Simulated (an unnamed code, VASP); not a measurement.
**Two plane-wave programs on Sb**

Contents of INCAR:

```
SYSTEM = Sb
PREC = Accurate ; ENCUT = 400
EDIFF = 1E-6 ; ISMEAR = 0
SIGMA = 0.04 ; LREAL = .FALSE.
LASPH = .TRUE. ; NELM = 120
ALGO = Normal ; ISIF = 2
LWAVE = .FALSE. ; LCHARG = .FALSE.
LDIPOL = .TRUE. ; IDIPOL = 3
DIPOL = 0.5 0.5 0.653 ; GGA = PS
IVDW = 13 ; NBANDS = 24
GGA_COMPAT = .FALSE. ; NELMDL = -8
```

Contents of KPOINTS:

```
regular mesh
0
G
  6 6 1
  0 0 0
```

POSCAR

```
Sb
1.0
    6.8327056502      0.0000000000      0.0000000000
   -3.4163528251      5.9172966697      0.0000000000
    0.0000000000      0.0000000000     23.3300000000
Sb
6
Direct
    0.5000000000      0.3333330000      0.6173745849
    0.1588234008      0.6605746198      0.6171795390
    0.8256679343      0.9911301076      0.6170618844
    0.1633974173     -0.0023719412      0.6881386304
    0.8289414704      0.3257365841      0.6890996177
    0.4920766230      0.6616005115      0.6893047487
```

Input for the unnamed code:

```yaml
crystal:
  lattice:
    - [6.8327056502, 0.0, 0.0]
    - [-3.4163528251, 5.9172966697, 0.0]
    - [0.0, 0.0, 23.33]
  atoms:
    - { symbol: Sb, position: [0.5, 0.333333, 0.6173745849] }
    - { symbol: Sb, position: [0.1588234008, 0.6605746198, 0.617179539] }
    - { symbol: Sb, position: [0.8256679343, 0.9911301076, 0.6170618844] }
    - { symbol: Sb, position: [0.1633974173, -0.0023719412, 0.6881386304] }
    - { symbol: Sb, position: [0.8289414704, 0.3257365841, 0.6890996177] }
    - { symbol: Sb, position: [0.492076623, 0.6616005115, 0.6893047487] }
basis:
  ecutwfc: 420
kpoints:
  mp_grid: { grid: [6, 6, 1] }
hamiltonian:
  xc: pbesol
  dispersion: d4
  pseudopotentials: { kind: paw, paw: { folder: soft_1 } }
scf:
  occupations: { method: gaussian, width: 0.04 }
  n_extra_bands: 8
  max_iter: 160
output:
  forces: true
  eigenvalues: true
  write_density: true
  write_potential: true
  elf: true
  volumetric_format: npy
efield:
  axis: 3
  dipole_correction: true
```

Alike in both runs: task single point; functional PBEsol; dispersion D4; k mesh 6 × 6 × 1; occupations gaussian, width 0.04 eV; no spin polarisation.

```csv
,VASP,unnamed code
version,VASP 6.6.1,unnamed code
potentials or method,"VASP PAW PBE potentials, release 64 (Sb)","scalar-relativistic, plane waves, PAW"
plane-wave cutoff (eV),400,420
valence electrons in the cell,30,90
```

The unnamed code gave:

```
gap on the k mesh at the Fermi level (eV) : 0.81
least direct gap on the mesh (eV)         : 0.81
rms of the force components (eV/Å)        : 0.031
```

Question: Which values does VASP return?

Answer: gap on the k mesh at the Fermi level (eV): 0.83; least direct gap on the mesh (eV): 0.84; rms of the force components (eV/Å): 0.071.

VASP's potentials were made for PBE, not for PBEsol, and the unnamed code warns of the same on its side. Atom by atom the forces differ by 0.072 eV/Å (rms over components). VASP's potentials hold 30 valence electrons a cell and the unnamed code's 90, so a difference there can come from the potentials and not from the codes.

Neither program's run includes spin-orbit coupling.

Cost of the runs:

- unnamed code: 37 s of wall time on 2 threads of an AMD EPYC 7R13 (Zen 3), started by `dft run input.yaml --threads 2 --pin off --max-ram 32768MiB --backend cpu --events-out ev --progress --plain --runs-dir out`.

Each run was timed once on a host shared with other jobs, which can slow it. A time includes anything else that the run computed. The unnamed code was a development build.
